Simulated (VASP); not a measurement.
The system is Be7S.

```
Be S
1.0
     5.11998    0.00000    0.00000
    -2.55999    4.43403    0.00000
     0.00000    0.00000    4.14005
Be S
7 1
Direct
  0.16592 0.33185 0.00000
  0.16592 0.83408 0.00000
  0.66815 0.83408 0.00000
  0.98963 0.49482 0.50000
  0.50518 0.49482 0.50000
  0.50518 0.01037 0.50000
  0.00000 0.00000 0.50000
  0.66667 0.33333 0.00000
```

The cell was generated, and may not be a known phase.

- Program: VASP 6.6.1
- Task: relaxation of cell and atoms
- Functional: PBE
- Potentials or basis: VASP PAW PBE potentials, release 64 (Be, S)
- Cutoff: 600 eV
- k mesh: 4 × 4 × 4
- Occupations: gaussian, width 0.2 eV
- Spin: no spin polarisation

At the start: pressure -15.9 GPa; volume 11.75 Å³/atom.

**Question.** Where does the relaxation end?

**Answer.** Over 8 steps the energy falls by 248.7 meV/atom and the volume is 9.41 Å³/atom (-19.9 %); space group P-6m2 (No. 187, to 0.1 Å) before and after.

Step by step:
```
step  energy change (eV)  largest force (eV/Å)  pressure (GPa)  volume (Å³)
   1              0.0000                0.5384          -15.95        93.99
   2             -1.3481                0.4186           -5.53        78.91
   3             -1.5600                0.3065            1.98        72.89
   4             -1.5672                0.2772            3.92        71.64
   5             -1.8799                0.0537            5.68        70.71
   6             -1.8925                0.1272            6.59        70.43
   7             -1.9886                0.0100            0.28        74.73
   8             -1.9896                0.0286           -0.39        75.28
```

Final structure:
```xyz
8
Lattice="4.4875 0.0000 0.0000 -2.2437 3.8863 0.0000 0.0000 0.0000 4.3168" Properties=species:S:1:pos:R:3 pbc="T T T"
Be    0.0000    1.2782    0.0000
Be   -1.1368    3.2472    0.0000
Be    1.1368    3.2472    4.3168
Be   -1.1076    1.9514    2.1584
Be    1.1076    1.9514    2.1584
Be    0.0000    3.8698    2.1584
Be   -2.2437    3.8863    2.1584
S     2.2437    1.2954    0.0000
```

Caveat: the k points lie up to 0.40 Å⁻¹ apart in the final cell, too coarse for converged energies and pressures of a metal; the volume moved by over 15 % at a fixed basis, so the end points are rough.

Timing: the PBE cell relaxation behind this (8 atoms in its input) took 2.1 min of wall time on one MPI rank of Intel Xeon 8481C. Command: `mpirun -np 1 vasp_std > vasp.out`. The host was shared, so the time is rough.
